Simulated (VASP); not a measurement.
System: SiSO, a slab with vacuum.

```
CELL_PARAMETERS angstrom
2.99029 0.00000 0.00000
-1.49515 2.58967 0.00000
0.00000 0.00000 28.40598
ATOMIC_POSITIONS crystal
Si 0.00000 0.00000 0.32273
O 0.33333 0.66667 0.35292
S 0.66667 0.33333 0.27485
```

Base run:

* Program: VASP 6.6.1
* Functional: r2SCAN
* Potentials or basis: VASP PAW PBE potentials, release 64 (Si, O, S)
* Cutoff: 520 eV
* k mesh: 12 × 12 × 1
* Occupations: gaussian, width 0.01 eV
* Spin: no spin polarisation

Its results: band gap on the k mesh 1.83 eV; largest force 0.049 eV/Å.

The run is repeated on the same cell with these changes: functional from r2SCAN to PBE. What comes out?

Band gap on the k mesh 1.34 eV; largest force 0.369 eV/Å.

Caveats: the PAW data sets were made with another functional, which shifts forces and pressure a little (at least some runs).

A k mesh can miss the band edges.

Wall time of the runs with 3 atoms in the input: PBE single point, 1.7 min; r2SCAN single point, 4.3 min. They ran on one MPI rank of Intel Xeon Platinum 8488C (Sapphire Rapids). Each time covers all that its run computed. The hosts were shared with other jobs, which can slow a run.
